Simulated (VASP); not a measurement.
Input of a VASP 6.6.1 run:

INCAR

```
PREC = Accurate
ENCUT = 600
EDIFF = 1E-8
ISMEAR = 0
SIGMA = 0.01
LREAL = F
LASPH = T
NELM = 80
ALGO = Normal
ISIF = 3
LWAVE = F
LCHARG = T
METAGGA = R2SCAN
LMIXTAU = T
NBANDS = 16
IBRION = 6
NFREE = 2
POTIM = 0.015
NSW = 1
```

KPOINTS

```
Automatic mesh
0
Gamma
  8 8 8
```

The input POSCAR:

```
GaP
1.0
    0.0000000000      2.7155962572      2.7155962572
    2.7155962572      0.0000000000      2.7155962572
    2.7155962572      2.7155962572      0.0000000000
Ga P
1 1
Direct
    0.0000000000      0.0000000000      0.0000000000
    0.7500000000      0.7500000000      0.7500000000
```

Potentials or basis: VASP PAW PBE potentials, release 64 (Ga_d, P).

The run is started by

```bash
$ cat potpaw_PBE.64/Ga_d/POTCAR potpaw_PBE.64/P/POTCAR > POTCAR
$ mpirun -np 1 vasp_std > vasp.out
```

Question: Estimate the elastic constants C11, C12, C44.

Answer: 148, 65, 76 GPa.

Question: Estimate the Voigt bulk modulus.

Answer: 93 GPa.

Question: Estimate the highest phonon frequency at Γ, LO-TO splitting left out.

Answer: 367 cm⁻¹.

Clamped-ion elastic tensor (GPa):
```
148  65  65   0   0   0
 65 148  65   0   0   0
 65  65 148   0   0   0
  0   0   0  99   0   0
  0   0   0   0  99   0
  0   0   0   0   0  99
```

Note on the elastic constants: the cell is under a pressure of 0.94 GPa, the mean of the first three numbers on OUTCAR's first "in kB" line. With IBRION = 6, VASP's tables follow a convention in which the nine constants of the upper-left block (C11, C12, …, C33) lack the cell's pressure, while stability, moduli and sound speeds follow from the slopes of stress against strain, which include it. So 0.94 GPa was added to those nine, and the others, such as C44, are unchanged. That makes C11 148 GPa in place of 147, and the Voigt bulk modulus 93 GPa in place of 92.

Caveat: the PAW data sets were made with another functional, which shifts forces and pressure a little.

The r2SCAN elastic-constant run behind this (2 atoms in its input) took 98 min on one MPI rank of virtual AMD Turin. The host was shared, so the time is rough.
